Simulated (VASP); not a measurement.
A run of VASP 6.6.1:

Contents of INCAR:

```
SYSTEM = GaN
  ALGO = Normal
  EDIFF = 1E-6
  ENCUT = 600
  GGA = PE
  GGA_COMPAT = .FALSE.
  ISIF = 2
  ISMEAR = 0
  LASPH = .TRUE.
  LCHARG = .TRUE.
  LELF = .TRUE.
  LREAL = .FALSE.
  LVHAR = .TRUE.
  LWAVE = .FALSE.
  NBANDS = 26
  NELM = 120
  PREC = Accurate
  SIGMA = 0.01
```

KPOINTS

```
k-points
0
G
  6 6 3
  0 0 0
```

Contents of POSCAR:

```
GaN
1.0
    3.2179975502      0.0000000000      0.0000000000
   -1.6089987751      2.7868676278      0.0000000000
    0.0000000000      0.0000000000      5.2420599219
Ga N
2 2
Direct
    0.3333333333      0.6666666667     -0.0009188653
    0.6666666667      0.3333333333      0.4990811347
    0.3333333333      0.6666666667      0.3759188653
    0.6666666667      0.3333333333      0.8759188653
```

Potentials or basis: VASP PAW PBE potentials, release 64 (Ga_d, N).

Launch:

```console
$ cat potpaw_PBE.64/Ga_d/POTCAR potpaw_PBE.64/N/POTCAR > POTCAR
$ mpirun -np 1 vasp_std > vasp.out
```

Hardware: 1 thread of Intel Xeon 8481C (shared host).

**Question.** How long does it take, and how much memory?

**Answer.** Run time: 28 s on 1 thread of Intel Xeon 8481C, with other jobs on the host, peak memory 0.18 GiB. Counts: scf iterations 15, k points 14.
